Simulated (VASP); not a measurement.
Here is a VASP 6.6.1 calculation.

File POSCAR:

```
Mn3Si
1.0
    0.0000000000      2.8610000000      2.8610000000
    2.8610000000      0.0000000000      2.8610000000
    2.8610000000      2.8610000000      0.0000000000
Mn Si
3 1
Direct
    0.5000000000      0.5000000000      0.5000000000
    0.2500000000      0.2500000000      0.2500000000
    0.7500000000      0.7500000000      0.7500000000
    0.0000000000      0.0000000000      0.0000000000
```

Contents of INCAR.step1:

```
PREC = Accurate ; ENCUT = 550
ISMEAR = -1 ; SIGMA = 0.1
LREAL = F ; LASPH = T
NELM = 200 ; ISPIN = 2
MAGMOM = 1.25 1.39 1.39 -0.07 ; NUPDOWN = 3.6
LMAXMIX = 4 ; NBANDS = 34
GGA = PE ; ALGO = Normal
EDIFF = 1E-5 ; LWAVE = T
LCHARG = F ; GGA_COMPAT = F
```

The input INCAR.step2:

```
PREC = Accurate ; ENCUT = 550
EDIFF = 1E-6 ; ISMEAR = -1
SIGMA = 0.1 ; LREAL = F
LASPH = T ; NELM = 200
ALGO = Normal ; ISIF = 2
LWAVE = F ; LCHARG = F
ISPIN = 2 ; MAGMOM = 1.25 1.39 1.39 -0.07
LORBIT = 11 ; NUPDOWN = 3.6
LMAXMIX = 4 ; METAGGA = R2SCAN
LMIXTAU = T ; NBANDS = 34
ISTART = 1 ; GGA_COMPAT = F
```

Contents of KPOINTS:

```
regular mesh
0
Gamma
  6 6 6
```

Potentials or basis: VASP PAW PBE potentials, release 64 (Mn_pv, Si).

Launch:

```console
$ cat potpaw_PBE.64/Mn_pv/POTCAR potpaw_PBE.64/Si/POTCAR > POTCAR
$ cp INCAR.step1 INCAR
$ mpirun -np 1 vasp_std > vasp.out
$ cp INCAR.step2 INCAR
$ mpirun -np 1 vasp_std > vasp.out
```

(1) Estimate the pressure.

## Answers

(1) -16.0 GPa.

Caveat: the cell stands under tension; the PAW data sets were made with another functional, which shifts forces and pressure a little; the total moment is fixed, so each spin has its own Fermi level and the state may be an excited one.

Run time: the r2SCAN single point behind this (4 atoms in its input) needed 6.1 min (wall time) on one MPI rank of Intel Xeon 8259CL. The host was shared, so the time is rough.
